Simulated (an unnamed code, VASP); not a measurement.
**One calculation of InGa3As4, two programs**

File INCAR:

```
SYSTEM = InGa3As4
PREC     = Accurate       ! precision mode
ENCUT    = 520            ! plane-wave cutoff, eV
EDIFF    = 1E-6           ! SCF threshold, eV
ISMEAR   = -1             ! smearing method
SIGMA    = 0.02           ! smearing width, eV
LREAL    = .FALSE.        ! projectors in reciprocal space
LASPH    = .TRUE.         ! aspherical terms in the spheres
NELM     = 100            ! most SCF steps
ALGO     = Normal         ! electronic algorithm
ISIF     = 2              ! what is computed and relaxed
LWAVE    = .FALSE.        ! write WAVECAR
LCHARG   = .FALSE.        ! write CHGCAR
GGA      = PE             ! functional
NBANDS   = 46             ! bands
```

The input KPOINTS:

```
Automatic mesh
0
G
  8 8 8
  0 0 0
```

File POSCAR:

```
InGa3As4
1.0
    2.0426107282      1.1793018538     13.3785192246
   -2.0426107282      1.1793018538     13.3785192246
    0.0000000000     -2.3586037076     13.3785192246
Ga In As
3 1 4
Direct
    0.9975286927     -0.0024713073     -0.0024713073
    0.2500573923      0.2500573923      0.2500573923
    0.5024939502      0.5024939502      0.5024939502
    0.7504349400      0.7504349400      0.7504349400
    0.3112692612      0.3112692612      0.3112692612
    0.5637023772      0.5637023772      0.5637023772
    0.8161487185      0.8161487185      0.8161487185
    0.0583646680      0.0583646680      0.0583646680
```

Input for the unnamed code:

```yaml
crystal:
  lattice:
    - [2.0426107282, 1.1793018538, 13.3785192246]
    - [-2.0426107282, 1.1793018538, 13.3785192246]
    - [0.0, -2.3586037076, 13.3785192246]
  atoms:
    - { symbol: Ga, position: [0.9975286927, -0.0024713073, -0.0024713073] }
    - { symbol: Ga, position: [0.2500573923, 0.2500573923, 0.2500573923] }
    - { symbol: Ga, position: [0.5024939502, 0.5024939502, 0.5024939502] }
    - { symbol: In, position: [0.75043494, 0.75043494, 0.75043494] }
    - { symbol: As, position: [0.3112692612, 0.3112692612, 0.3112692612] }
    - { symbol: As, position: [0.5637023772, 0.5637023772, 0.5637023772] }
    - { symbol: As, position: [0.8161487185, 0.8161487185, 0.8161487185] }
    - { symbol: As, position: [0.058364668, 0.058364668, 0.058364668] }
kpoints:
  mp_grid: { grid: [8, 8, 8] }
  band_path:
    path:
      - [[0.0, 0.0, 0.0], [-0.5, -0.5, -0.5], [-0.5, -0.1718468199306, -0.8281531800694]]
      - [[-0.1718468199306, 0.1718468199306, -0.5], [3.119326142544e-16, 3.119326142544e-16, -0.5], [0.0, 0.0, 0.0], [3.410105022376e-16, 0.3359234099653, -0.3359234099653]]
      - [[-0.3359234099653, 3.298890691073e-16, -0.6640765900347], [-0.5, 1.208312964117e-16, -0.5], [0.0, 0.0, 0.0]]
    npoints: 10
hamiltonian:
  xc: pbe
scf:
  occupations: { method: fermi_dirac, width: 0.02 }
  n_extra_bands: 6
output:
  forces: true
  stress: true
  eigenvalues: true
  write_density: true
  write_potential: true
  elf: true
  volumetric_format: npy
```

Alike in both runs: task single point; functional PBE; k mesh 8 × 8 × 8; occupations fermi-dirac, width 0.02 eV; no spin polarisation.

```csv
,VASP,unnamed code
version,VASP 6.6.1,unnamed code
potentials or method,"VASP PAW PBE potentials, release 64 (Ga_d, In_d, As)","plane waves, PAW"
plane-wave cutoff (eV),520,420
valence electrons in the cell,72,112
```

The unnamed code gave:

```
pressure (GPa)                                                : 2.5
traceless stress, the component that is largest in VASP (GPa) : 0.08
rms of the force components (eV/Å)                            : 0.021
```

Q: Estimate VASP's values.

A: Pressure (GPa): 2.7; traceless stress, the component that is largest in VASP (GPa): 0.08; rms of the force components (eV/Å): 0.021.

Atom by atom the forces differ by 0.002 eV/Å (rms over components). The functional is the same, so the differences come from potentials, cutoffs and numerics. VASP's potentials hold 72 valence electrons a cell and the unnamed code's 112, so a difference there can come from the potentials and not from the codes.

Cost of the runs:

|  | unnamed code | VASP |
| --- | --- | --- |
| wall time | 51 s | not given |
| run on | 2 threads | 1 core |
| processor | AMD EPYC 7R13 (Zen 3) | Intel Xeon Platinum 8559C (Emerald Rapids) |
| launch command | `dft run input.yaml --threads 2 --pin off --max-ram 29491MiB --backend cpu --events-out ev --progress --plain --runs-dir out` | `mpirun -np 1 vasp_std > vasp.out` |

Each time is that of a single run on a host shared with other jobs, which can slow it. A run may also have computed things that aren't shown. The unnamed code was a development build.
